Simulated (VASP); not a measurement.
Write the native input for VASP 6.6.1 that does the following.

| Quantity | Value |
| --- | --- |
| Task | single point |
| Functional | PBE |
| Dispersion | D3(BJ) |
| Potentials or basis | VASP PAW PBE potentials, release 64 (Ge_d) |
| Cutoff | 520 eV |
| k mesh | 9 × 9 × 1 |
| Occupations | gaussian, width 0.1 eV |
| Spin | no spin polarisation |
| Dipole correction | yes |
| Further INCAR settings | ALGO = Normal; EDIFF = 1e-06; NBANDS = 36 |

The structure of Ge lies in POSCAR:

```
Ge
1.0
    4.0226895355      0.0000000000      0.0000000000
   -2.0113447678      3.4837513293      0.0000000000
    0.0000000000      0.0000000000     18.8685220287
Ge
4
Direct
    0.3333333333      0.6666666667      0.2747571329
    0.6666666667      0.3333333333      0.2384924475
    0.6666666667      1.3333333333      0.5362646853
    1.0000000000      1.0000000000      0.5000000000
```

This cell differs from its parent crystal: layers slid over each other.

These files were run (other wordings do the same):

INCAR

```
SYSTEM = Ge
  PREC = Accurate
  ENCUT = 520
  EDIFF = 1E-6
  ISMEAR = 0
  SIGMA = 0.1
  LREAL = .False.
  LASPH = .True.
  NELM = 100
  ALGO = Normal
  ISIF = 2
  LWAVE = .False.
  LCHARG = .False.
  LDIPOL = .True.
  IDIPOL = 3
  DIPOL = 0.5 0.5 0.387
  GGA = PE
  IVDW = 12
  NBANDS = 36
```

KPOINTS

```
regular mesh
0
Gamma
  9 9 1
  0 0 0
```

Potentials or basis: VASP PAW PBE potentials, release 64 (Ge_d).

The run is started by

```bash
$ cat potpaw_PBE.64/Ge_d/POTCAR > POTCAR
$ mpirun -np 1 vasp_std > vasp.out
```

It gave:

```yaml
Largest_force: 0.097 eV/Å
Band_gap_on_the_k_mesh: zero (filled and empty bands touch)
Dispersion_energy_per_atom: -0.190 eV
```

Caveat: the cell differs from its parent crystal (layers slid over each other).

Wall time 87 s on 1 thread of Intel(R) Xeon(R) 6975P-C (Granite Rapids), with other jobs on the host, peak memory 0.38 GiB.
